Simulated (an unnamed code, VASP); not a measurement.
Mg5Te2: VASP beside the unnamed code

Contents of INCAR:

```
  PREC = Accurate
  ENCUT = 520
  EDIFF = 1E-6
  ISMEAR = 0
  SIGMA = 0.1
  LREAL = False
  LASPH = True
  NELM = 100
  ALGO = Fast
  ISIF = 2
  LWAVE = False
  LCHARG = False
  GGA = PE
  NBANDS = 20
```

The input KPOINTS:

```
regular mesh
0
Gamma
  6 6 4
```

Contents of POSCAR:

```
Mg5Te2
1.0
    5.6614168800      0.0000000000      0.0000000000
   -2.8307084400      4.9029308400      0.0000000000
    0.0000000000      0.0000000000      6.3857193900
Mg Te
5 2
Direct
    0.3333333300      0.6666666700      0.5000000000
    0.6666666700      0.3333333300      0.5000000000
    0.5000000000      0.0000000000      0.0000000000
    0.0000000000      0.5000000000      0.0000000000
    0.5000000000      0.5000000000      0.0000000000
    0.0000000000      0.0000000000      0.5000000000
    0.0000000000      0.0000000000      0.0000000000
```

Input for the unnamed code:

```yaml
crystal:
  lattice:
    - [5.66141688, 0.0, 0.0]
    - [-2.83070844, 4.90293084, 0.0]
    - [0.0, 0.0, 6.38571939]
  atoms:
    - { symbol: Mg, position: [0.33333333, 0.66666667, 0.5] }
    - { symbol: Mg, position: [0.66666667, 0.33333333, 0.5] }
    - { symbol: Mg, position: [0.5, 0.0, 0.0] }
    - { symbol: Mg, position: [0.0, 0.5, 0.0] }
    - { symbol: Mg, position: [0.5, 0.5, 0.0] }
    - { symbol: Te, position: [0.0, 0.0, 0.5] }
    - { symbol: Te, position: [0.0, 0.0, 0.0] }
basis:
  ecutwfc: 420
kpoints:
  mp_grid: { grid: [6, 6, 4] }
hamiltonian:
  xc: pbe
scf:
  occupations: { method: gaussian, width: 0.1 }
  lower_state_search: "off"
output:
  forces: true
  stress: true
  eigenvalues: true
```

Alike in both runs: task single point; functional PBE; k mesh 6 × 6 × 4; occupations gaussian, width 0.1 eV; no spin polarisation.

|  | VASP | unnamed code |
| --- | --- | --- |
| version | VASP 6.6.1 | unnamed code |
| potentials or method | VASP PAW PBE potentials, release 64 (Mg, Te) | scalar-relativistic, plane waves, PAW |
| plane-wave cutoff (eV) | 520 | 420 |
| valence electrons in the cell | 22 | 82 |

|  | VASP | unnamed code | unnamed code less VASP |
| --- | --- | --- | --- |
| gap on the k mesh at the Fermi level (eV) | none | none | - |
| pressure (GPa) | 3.1 | 3.1 | +0.06 |
| traceless stress, the component that is largest in VASP (GPa) | -7.99 | -7.93 | +0.063 |

A gap of «none» marks a metal or a gap that the smearing closes. With one functional, cell and mesh, what is left measures potentials, basis and numerics. VASP's potentials hold 22 valence electrons a cell and the unnamed code's 82, so a difference there can come from the potentials and not from the codes.

Spin-orbit coupling is off throughout.

How long it took:

|  | VASP | unnamed code |
| --- | --- | --- |
| wall time | not given | 2.5 s |
| run on | 1 core | 1 thread |
| processor | Intel Xeon Platinum 8488C (Sapphire Rapids) | AMD EPYC 9R45 (Zen 5) |
| launch command | `mpirun -np 1 vasp_std > vasp.out` | `dft run input.yaml --threads 1 --pin off --max-ram 2560MiB --backend cpu --events-out ev --progress --plain --runs-dir out` |

Each time is that of a single run on a shared host, so it is rough. A time includes anything else that the run computed. The unnamed code was a development build. These times show the scale of the cost.
